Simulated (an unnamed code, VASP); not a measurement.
**Cs11Cl12: VASP beside the unnamed code**

```
CELL_PARAMETERS angstrom
-4.20565 8.41130 4.20565
4.20565 4.20565 8.41130
4.20565 8.41130 -4.20565
ATOMIC_POSITIONS crystal
Cs 0.57287 0.33275 0.24464
Cs 0.67713 0.66725 0.00536
Cs 0.83345 0.34488 0.49594
Cs 0.12500 0.50000 0.12500
Cs 0.99352 0.99016 0.00764
Cs 0.10348 0.31979 0.75578
Cs 0.14652 0.68021 0.49422
Cs 0.25648 0.00984 0.24236
Cs 0.41655 0.65512 0.75406
Cs 0.53526 0.96704 0.48532
Cs 0.71474 0.03296 0.76468
Cl 0.94297 0.31477 0.12653
Cl 0.21800 0.31335 0.40006
Cl 0.30703 0.68523 0.12347
Cl 0.45934 0.34010 0.61367
Cl 0.53205 0.66358 0.37933
Cl 0.62500 0.00000 0.12500
Cl 0.71795 0.33642 0.87067
Cl 0.79066 0.65990 0.63633
Cl 0.87312 0.01176 0.38146
Cl 0.03200 0.68665 0.84994
Cl 0.12500 0.00000 0.62500
Cl 0.37688 0.98824 0.86854
```

Change from the starting cell: atom 4 (Cs) set half-way to the vacancy, atoms relaxed in the symmetry of that start.

Alike in both runs: functional PBE; k mesh 2 × 2 × 2; occupations gaussian, width 0.05 eV; no spin polarisation.

The unnamed code relaxed the structure, and its values are those at the end. VASP's run is a single point on that final structure, the one shown.

|  | VASP | unnamed code |
| --- | --- | --- |
| version | VASP 6.6.1 | unnamed code |
| potentials or method | VASP PAW PBE potentials, release 64 (Cs_sv, Cl) | scalar-relativistic, plane waves, PAW |
| plane-wave cutoff (eV) | 400 | 420 |
| valence electrons in the cell | 183 | 183 |

```tsv
	VASP	unnamed code	unnamed code less VASP
gap on the k mesh at the Fermi level (eV)	none	none	-
pressure (GPa)	0.4	0.4	-0.01
rms of the force components (eV/Å)	0.003	0.004	+0.0007
```

A gap of «none» marks a metal or a gap that the smearing closes. With one functional, cell and mesh, what is left measures potentials, basis and numerics. The unnamed code's warnings: stress scf threshold loose.

The k mesh is coarse, so the values compare programs but aren't converged. Spin-orbit coupling is off throughout.

Run times:

|  | VASP | unnamed code |
| --- | --- | --- |
| wall time | not given | 37 s |
| run on | 1 core | 4 threads |
| processor | Intel Xeon 6975P-C (Granite Rapids) | AMD EPYC 9R45 (Zen 5) |
| launch command | `mpirun -np 1 vasp_std > vasp.out` | `dft run input.yaml --threads 4 --pin off --max-ram 9216MiB --backend cpu --events-out ev --progress --plain --runs-dir out` |

Each run was timed once on a host shared with other jobs, which can slow it. The unnamed code's time covers its whole relaxation, of 4 steps. The unnamed code was a development build.
